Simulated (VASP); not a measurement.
# InP in VASP: notebook

The runs below take InP through single point, with PBE+D3(BJ).

Everything below comes from runs of VASP 6.6.1. Logs are shortened: lines on timing, memory, paths and dates and some standing lists are left out, and cuts for length are marked.

### 1 The cell of the first run

The cell holds a slab with vacuum, 2 atoms: a = 4.413 Å, b = 4.413 Å, c = 28.000 Å, α = 90.00°, β = 90.00°, γ = 120.00°.

### 2 Single point, PBE+D3(BJ)

The input, INCAR:

```
PREC     = Accurate       # precision mode
ENCUT    = 400            # plane-wave cutoff, eV
EDIFF    = 1E-6           # SCF threshold, eV
ISMEAR   = 0              # smearing method
SIGMA    = 0.02           # smearing width, eV
LREAL    = F              # projectors in reciprocal space
LASPH    = T              # aspherical terms in the spheres
NELM     = 120            # most SCF steps
ALGO     = Normal         # electronic algorithm
ISIF     = 2              # what is computed and relaxed
LWAVE    = F              # write WAVECAR
LCHARG   = F              # write CHGCAR
LDIPOL   = T            
IDIPOL   = 3            
DIPOL    = 0.5 0.5 0.500
GGA      = PE             # functional
IVDW     = 12             # dispersion correction
NBANDS   = 16             # bands
GGA_COMPAT= F            
NELMDL   = -8
```

The input, KPOINTS:

```
Automatic mesh
0
Gamma
  9 9 1
```

The input, POSCAR:

```
InP
1.0
    4.4130000000      0.0000000000      0.0000000000
   -2.2065000000      3.8217701069      0.0000000000
    0.0000000000      0.0000000000     28.0000000000
In P
1 1
Direct
    0.3333333333      0.6666666667      0.5051071429
    0.6666666667      0.3333333333      0.4948928571
```

Potentials or basis: VASP PAW PBE potentials, release 64 (In_d, P).

Run with:

```bash
> cat potpaw_PBE.64/In_d/POTCAR potpaw_PBE.64/P/POTCAR > POTCAR
> mpirun -np 1 vasp_std > vasp.out
```

OUTCAR:

```text
PREC = Accurate
   ENCUT = 400
   EDIFF = 1E-6
   ISMEAR = 0
   LREAL = F
   LASPH = T
   NELM = 120
   ISIF = 2
   GGA = PE
   IVDW = 12
   NELMDL = -8
 IVDW          = 12

 ion  position               nearest neighbor table
   1  0.333  0.667  0.505-   2 2.56   2 2.56   2 2.56
   2  0.667  0.333  0.495-   1 2.56   1 2.56   1 2.56

  LATTYP: Found a hexagonal cell.
 ALAT       =     4.4130000000
 C/A-ratio  =     6.3448900974

  Lattice vectors:

 A1 = (   4.4130000000,   0.0000000000,   0.0000000000)
 A2 = (  -2.2065000000,   3.8217701069,   0.0000000000)
 A3 = (   0.0000000000,   0.0000000000,  28.0000000000)

Analysis of symmetry for initial positions (statically):
=====================================================================
 Subroutine PRICEL returns:
 Original cell was already a primitive cell.

 Routine SETGRP: Setting up the symmetry group for a
 hexagonal supercell.

 Subroutine GETGRP returns: Found  6 space group operations
 (whereof  6 operations were pure point group operations)
 out of a pool of 24 trial point group operations.

The static configuration has the point symmetry C_3v.

Analysis of symmetry for dynamics (positions and initial velocities):
=====================================================================
 Subroutine PRICEL returns:
 Original cell was already a primitive cell.

 Routine SETGRP: Setting up the symmetry group for a
 hexagonal supercell.

 Subroutine GETGRP returns: Found  6 space group operations
 (whereof  6 operations were pure point group operations)
 out of a pool of 24 trial point group operations.

The dynamic configuration has the point symmetry C_3v.

 Subroutine INISYM returns: Found  6 space group operations
 (whereof  6 operations are pure point group operations),
 and found     1 'primitive' translations

----------------------------------------------------------------------------------------

                                     Primitive cell

  volume of cell :     472.2332

  direct lattice vectors                    reciprocal lattice vectors
     4.413000000  0.000000000  0.000000000     0.226603218  0.130829429  0.000000000
    -2.206500000  3.821770107  0.000000000     0.000000000  0.261658858  0.000000000
     0.000000000  0.000000000 28.000000000     0.000000000  0.000000000  0.035714286

  length of vectors
     4.413000000  4.413000000 28.000000000     0.261658858  0.261658858  0.035714286

  position of ions in fractional coordinates (direct lattice)
     0.333333333  0.666666667  0.505107143
     0.666666667  0.333333333  0.494892857

  ion indices of the primitive-cell ions
   primitive index   ion index
                 1           1
                 2           2

----------------------------------------------------------------------------------------

 KPOINTS: Automatic mesh

Automatic generation of k-mesh.
 Grid dimensions read from file:
 generate k-points for:    9    9    1

 Generating k-lattice:

  Cartesian coordinates                     Fractional coordinates (reciprocal lattice)
     0.025178135  0.014536603  0.000000000     0.111111111  0.000000000  0.000000000
     0.000000000  0.029073206  0.000000000     0.000000000  0.111111111  0.000000000
     0.000000000  0.000000000  0.035714286     0.000000000  0.000000000  1.000000000

  Length of vectors
     0.029073206  0.029073206  0.035714286

  Shift w.r.t. Gamma in fractional coordinates (k-lattice)
     0.000000000  0.000000000  0.000000000

 Subroutine IBZKPT returns following result:
 ===========================================

 Found     12 irreducible k-points:

 Following reciprocal coordinates:
            Coordinates               Weight
  0.000000  0.000000  0.000000      1.000000
  0.111111 -0.000000  0.000000      6.000000
  0.222222 -0.000000  0.000000      6.000000
  0.333333  0.000000  0.000000      6.000000
  0.444444 -0.000000  0.000000      6.000000
  0.111111  0.111111  0.000000      6.000000
  0.222222  0.111111  0.000000     12.000000
  0.333333  0.111111  0.000000     12.000000
  0.444444  0.111111  0.000000      6.000000
  0.222222  0.222222  0.000000      6.000000
  0.333333  0.222222  0.000000     12.000000
  0.333333  0.333333  0.000000      2.000000
   k-points           NKPTS =     12   k-points in BZ     NKDIM =     12   number of bands    NBANDS=     16
   number of dos      NEDOS =    301   number of ions     NIONS =      2
   total plane-waves  NPLWV = 172800
   dimension x,y,z NGX =    30 NGY =   30 NGZ =  192
   dimension x,y,z NGXF=    60 NGYF=   60 NGZF=  384
   ions per type =               1   1
   NGX,Y,Z   is equivalent  to a cutoff of  11.30, 11.30, 11.40 a.u.
   NGXF,Y,Z  is equivalent  to a cutoff of  22.60, 22.60, 22.80 a.u.
 SYSTEM =  unknown system
   PREC   = accura    normal or accurate (medium, high low for compatibility)
   ISTART =      0    job   : 0-new  1-cont  2-samecut
   ICHARG =      2    charge: 1-file 2-atom 10-const
   ISPIN  =      1    spin polarized calculation?
   LNONCOLLINEAR =      F non collinear calculations
   LSORBIT =      F    spin-orbit coupling
   LASPH  =      T    aspherical Exc in radial PAW
   ENCUT  =  400.0 eV  29.40 Ry    5.42 a.u.   7.20  7.20 45.66*2*pi/ulx,y,z
   NELM   =    120;   NELMIN=  2; NELMDL= -8     # of ELM steps
   EDIFF  = 0.1E-05   stopping-criterion for ELM
   LREAL  =      F    real-space projection
   EDIFFG = 0.1E-04   stopping-criterion for IOM
   NSW    =      0    number of steps for IOM
   IBRION =     -1    ionic relax: 0-MD 1-quasi-New 2-CG
   NFREE  =      0    steps in history (QN), initial steepest desc. (CG)
   ISIF   =      2    stress and relaxation
   ISYM   =      2    0-nonsym 1-usesym 2-fastsym
   POTIM  = 0.5000    time-step for ionic-motion
   TEBEG  =    0.0;   TEEND  =   0.0 temperature during run
   PSTRESS=    0.0 pullay stress
   NELECT =      18.0000    total number of electrons
   NUPDOWN=      -1.0000    fix difference up-down
   EMIN   =  10.00;   EMAX   =-10.00  energy-range for DOS
   EFERMI =   0.00;   METHOD = LEGACY
   ISMEAR =     0;   SIGMA  =   0.02  broadening in eV -4-tet -1-fermi 0-gaus
   EFERMI_NEDOS =   21; number of points for ismear=-14 and -15
   IALGO  =     38    algorithm
   IMIX   =      4    mixing-type and parameters
     AMIX     =   0.40;   BMIX     =  1.00
     AMIX_MAG =   1.60;   BMIX_MAG =  1.00
  volume/ion in A,a.u.               =     236.12      1593.39
  Fermi-wavevector in a.u.,A,eV,Ry     =   0.550952  1.041148  4.130018  0.303548
  Thomas-Fermi vector in A             =   1.582744
   LORBIT       =      0    0 simple, 1 ext, 2 COOP (PROOUT), +10 PAW based schemes
   GGA     = PE    functional components
   LHFCALC =     F    Hartree Fock is set to
   AEXX    =    0.0000 exact exchange contribution
   IVDW    =    12    specifies the selected vdW correction
   LEPSILON=     F    determine dielectric tensor
   LRPA    =     F    only Hartree local field effects (RPA)
 non-spin polarized calculation
 Gauss-broadening in eV      SIGMA  =   0.02
  energy-cutoff  :      400.00
  volume of cell :      472.23
 maximum number of plane-waves:      8609
 NGX is ok and might be reduce to    30
   NGX = 15   NGY = 15   NGZ = 91

 dipolmoment           0.000000      0.000000      0.000001 electrons x Angstroem

 number of electron      17.9999985 magnetization

 dipolmoment           0.000000      0.000000     -0.050144 electrons x Angstroem

 Free energy of the ion-electron system (eV)
  ---------------------------------------------------
  ext. energy  EPLUGINS =         0.00000000
  ---------------------------------------------------
  free energy    TOTEN  =        -7.42237410 eV

  energy without entropy =       -7.42209547  energy(sigma->0) =       -7.42223478

 E-fermi :  -4.0229     XC(G=0):  -1.4979

 val. band max:       -4.0228834430   @ k =   0.3333   0.3333   0.0000
 cond. band min:      -3.0720302998   @ k =   0.1111  -0.0000   0.0000
 fundamental gap:      0.9508531431
 Fermi energy:        -4.0228832793

 k-point     1 :       0.0000    0.0000    0.0000
  band No.  band energies     occupation
      1     -18.3470      2.00000
      2     -18.2038      2.00000
      3     -18.2038      2.00000
      4     -18.1603      2.00000
      5     -18.1603      2.00000
      6     -13.9292      2.00000
[... 8 lines left out ...]
     15       0.9410      0.00000
     16       1.3413      0.00000

 k-point     2 :       0.1111   -0.0000    0.0000
  band No.  band energies     occupation
      1     -18.3416      2.00000
      2     -18.2075      2.00000
      3     -18.1998      2.00000
      4     -18.1622      2.00000
      5     -18.1586      2.00000
      6     -13.8430      2.00000
[... 8 lines left out ...]
     15       1.0522      0.00000
     16       1.3906      0.00000

 k-point     3 :       0.2222   -0.0000    0.0000
  band No.  band energies     occupation
      1     -18.3285      2.00000
      2     -18.2166      2.00000
      3     -18.1919      2.00000
      4     -18.1669      2.00000
      5     -18.1520      2.00000
      6     -13.5982      2.00000
[... 8 lines left out ...]
     15       1.6572      0.00000
     16       1.7348      0.00000

 k-point     4 :       0.3333    0.0000    0.0000
  band No.  band energies     occupation
      1     -18.3154      2.00000
      2     -18.2257      2.00000
      3     -18.1868      2.00000
      4     -18.1720      2.00000
      5     -18.1404      2.00000
      6     -13.2531      2.00000
[... 8 lines left out ...]
     15       2.2508      0.00000
     16       2.7580      0.00000

 k-point     5 :       0.4444   -0.0000    0.0000
  band No.  band energies     occupation
      1     -18.3085      2.00000
      2     -18.2303      2.00000
      3     -18.1852      2.00000
      4     -18.1752      2.00000
      5     -18.1310      2.00000
      6     -12.9625      2.00000
[... 8 lines left out ...]
     15       3.0475      0.00000
     16       3.3637      0.00000

 k-point     6 :       0.1111    0.1111    0.0000
  band No.  band energies     occupation
      1     -18.3320      2.00000
      2     -18.2142      2.00000
      3     -18.1940      2.00000
      4     -18.1653      2.00000
      5     -18.1546      2.00000
      6     -13.6770      2.00000
[... 8 lines left out ...]
     15       1.5258      0.00000
     16       1.6140      0.00000

 k-point     7 :       0.2222    0.1111    0.0000
  band No.  band energies     occupation
      1     -18.3175      2.00000
      2     -18.2239      2.00000
      3     -18.1887      2.00000
      4     -18.1697      2.00000
      5     -18.1456      2.00000
      6     -13.3773      2.00000
[... 8 lines left out ...]
     15       1.9879      0.00000
     16       2.5257      0.00000

 k-point     8 :       0.3333    0.1111    0.0000
  band No.  band energies     occupation
      1     -18.3053      2.00000
      2     -18.2318      2.00000
      3     -18.1867      2.00000
      4     -18.1734      2.00000
      5     -18.1358      2.00000
      6     -13.0419      2.00000
[... 8 lines left out ...]
     15       2.6523      0.00000
     16       2.9542      0.00000

 k-point     9 :       0.4444    0.1111    0.0000
  band No.  band energies     occupation
      1     -18.3007      2.00000
      2     -18.2346      2.00000
      3     -18.1864      2.00000
      4     -18.1748      2.00000
      5     -18.1316      2.00000
      6     -12.8786      2.00000
[... 8 lines left out ...]
     15       3.3661      0.00000
     16       3.5362      0.00000

 k-point    10 :       0.2222    0.2222    0.0000
  band No.  band energies     occupation
      1     -18.3010      2.00000
      2     -18.2342      2.00000
      3     -18.1879      2.00000
      4     -18.1720      2.00000
      5     -18.1390      2.00000
      6     -13.0741      2.00000
[... 8 lines left out ...]
     15       2.4933      0.00000
     16       2.7595      0.00000

 k-point    11 :       0.3333    0.2222    0.0000
  band No.  band energies     occupation
      1     -18.2859      2.00000
      2     -18.2439      2.00000
      3     -18.1884      2.00000
      4     -18.1732      2.00000
      5     -18.1356      2.00000
      6     -12.8291      2.00000
[... 8 lines left out ...]
     15       3.3030      0.00000
     16       3.3635      0.00000

 k-point    12 :       0.3333    0.3333    0.0000
  band No.  band energies     occupation
      1     -18.2645      2.00000
      2     -18.2615      2.00000
      3     -18.1893      2.00000
      4     -18.1728      2.00000
      5     -18.1366      2.00000
      6     -12.7362      2.00000
[... 8 lines left out ...]
     15       3.1157      0.00000
     16       3.5771      0.00000

------------------------ aborting loop because EDIFF is reached ----------------------------------------

 vacuum level on the upper side and lower side of the slab       (xc-potential included)        -0.270         0.257

 Edisp (eV)   -0.23141

 E8    (eV) :    -0.1093

  FORCE on cell =-STRESS in cart. coord.  units (eV):
  Direction    XX          YY          ZZ          XY          YZ          ZX
  --------------------------------------------------------------------------------------
  -------------------------------------------------------------------------------------
  Total      -2.64938    -2.64938    -0.00975     0.00000     0.00000     0.00000
  in kB      -8.98874    -8.98874    -0.03307     0.00000     0.00000     0.00000
  external pressure =       -6.00 kB  Pullay stress =        0.00 kB

 VOLUME and BASIS-vectors are now :
 -----------------------------------------------------------------------------
  energy-cutoff  :      400.00
  volume of cell :      472.23
      direct lattice vectors                 reciprocal lattice vectors
     4.413000000  0.000000000  0.000000000     0.226603218  0.130829429  0.000000000
    -2.206500000  3.821770107  0.000000000     0.000000000  0.261658858  0.000000000
     0.000000000  0.000000000 28.000000000     0.000000000  0.000000000  0.035714286

 POSITION                                       TOTAL-FORCE (eV/Angst)
 -----------------------------------------------------------------------------------
     -0.00000      2.54785     14.14300         0.000000      0.000000      0.026965
      2.20650      1.27392     13.85700        -0.000000     -0.000000     -0.026965
 -----------------------------------------------------------------------------------
    total drift:                               -0.000000      0.000000     -0.000209

  FREE ENERGIE OF THE ION-ELECTRON SYSTEM (eV)
  ---------------------------------------------------
  free  energy   TOTEN  =        -7.6537856870 eV

  energy  without entropy=       -7.6535070603  energy(sigma->0) =       -7.65364637

 vacuum level on the upper side and lower side of the slab         0.812         1.350
```

It took 2.5 min on 1 thread of Intel Xeon 8481C, shared host; peak memory 0.45 GiB.

What came out:

```
Free energy                : -7.6538 eV
Largest force              : 0.027 eV/Å
Band gap on the k mesh     : zero (bands 9 and 10 overlap by 0.06 eV)
Dispersion energy per atom : -0.116 eV
```

Forces in eV/Å, atoms in the order of the input:
```
In   0.000  0.000  0.027
P    0.000  0.000 -0.027
```

Caveat: spin-orbit coupling is left out, which moves the levels of the heavy elements.

(Continued in part 2 of 3.)

The gap in the log of VASP goes by the Fermi energy; the results here count the filled bands.